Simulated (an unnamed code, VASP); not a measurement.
# Two plane-wave programs on Cd

```
Cd
1.0
     2.57602   -3.21048    0.00000
     2.57602    3.21048    0.00000
     0.00000    0.00000    5.68388
Cd
4
Direct
  0.22116 0.77884 0.12426
  0.72116 0.27884 0.37574
  0.77884 0.22116 0.87574
  0.27884 0.72116 0.62426
```

Alike in both runs: functional r2SCAN; k mesh 4 × 4 × 4; occupations gaussian, width 0.1 eV; no spin polarisation.

The unnamed code relaxed the structure, and its values are those at the end. VASP's run is a single point on that final structure, the one shown.

|  | VASP | unnamed code |
| --- | --- | --- |
| version | VASP 6.6.1 | unnamed code |
| potentials or method | VASP PAW PBE potentials, release 64 (Cd) | scalar-relativistic, plane waves, PAW |
| plane-wave cutoff (eV) | 520 | 500 |
| valence electrons in the cell | 48 | 80 |

VASP gave:

| Property | Result |
| --- | --- |
| gap on the k mesh at the Fermi level (eV) | none |
| pressure (GPa) | 0.3 |

Question: Which values does the unnamed code return?

Answer: gap on the k mesh at the Fermi level (eV): none; pressure (GPa): 0.0.

VASP's potentials were made for PBE, not for r2SCAN. A gap of «none» marks a metal or a gap that the smearing closes. VASP's potentials hold 48 valence electrons a cell and the unnamed code's 80, so a difference there can come from the potentials and not from the codes.

The k mesh is coarse, so the values compare programs but aren't converged.
